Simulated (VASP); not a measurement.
B3Se, 4 atoms in the cell. The structure is cubic, space group Pm-3m (No. 221). Conventional cell: a = 3.781 Å, b = 3.781 Å, c = 3.781 Å, α = 90.00°, β = 90.00°, γ = 90.00°. B (site symmetry 4/mmm) has 8 B at 2.67 Å and 4 Se at 2.67 Å within 3.5 Å. Within 3.5 Å of Se (site symmetry m-3m) lie 12 B at 2.67 Å.  This cell differs from its parent crystal: In replaced by B, lengths x 0.809, strained.

| Item | Value |
| --- | --- |
| Program | VASP 6.6.1 |
| Task | single point |
| Functional | PBEsol |
| Potentials or basis | VASP PAW PBE potentials, release 64 (B, Se) |
| Cutoff | 500 eV |
| k mesh | 12 × 12 × 12 |
| Occupations | gaussian, width 0.1 eV |
| Spin | no spin polarisation |
| Dipole correction | no |
| Further INCAR settings | ALGO = Normal; EDIFF = 1e-06; NBANDS = 16 |

Potentials or basis: VASP PAW PBE potentials, release 64 (B, Se).

Command:

```sh
$ cat potpaw_PBE.64/B/POTCAR potpaw_PBE.64/Se/POTCAR > POTCAR
$ mpirun -np 1 vasp_std > vasp.out
```

Hardware: 1 thread of Intel Xeon 8481C, with other jobs on the host.

Problem. Estimate the wall time of this run.

Solution. Run time: 61 s on 1 thread of Intel Xeon 8481C (shared host), peak memory 0.19 GiB. Counts: scf iterations 11, k points 84.
